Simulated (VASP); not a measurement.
Input of a VASP 6.6.1 run:

File INCAR:

```
PREC = Accurate
ENCUT = 520
EDIFF = 1E-8
ISMEAR = -1
SIGMA = 0.05
LREAL = F
LASPH = T
NELM = 100
ALGO = Normal
ISIF = 2
LWAVE = F
LCHARG = F
GGA = PE
LEFG = T
NBANDS = 11
```

The input KPOINTS:

```
regular mesh
0
Gamma
  16 16 16
```

The input POSCAR:

```
MgO
1.0
    0.0000000000      2.1479784625      2.1479784625
    2.1479784625      0.0000000000      2.1479784625
    2.1479784625      2.1479784625      0.0000000000
Mg O
1 1
Direct
    0.0000000000      0.0000000000      0.0000000000
    0.5000000000      0.5000000000      0.5000000000
```

Potentials or basis: VASP PAW PBE potentials, release 64 (Mg, O).

Launch:

```console
$ cat potpaw_PBE.64/Mg/POTCAR potpaw_PBE.64/O/POTCAR > POTCAR
$ mpirun -np 1 vasp_std > vasp.out
```

Question: Predict the band gap on the k mesh.

Answer: 4.17 eV, direct.

Question: Predict the pressure.

Answer: -4.9 GPa.

Caveat: without QUAD_EFG the Cq values of the log hold for a quadrupole moment of 1 mb, not for the nuclei. A k mesh can miss the band edges.

Cost: the VASP run behind this (2 atoms in its input) took 18 s of wall time on one MPI rank of Intel Xeon 6975P-C. The host was shared, so the time is rough.
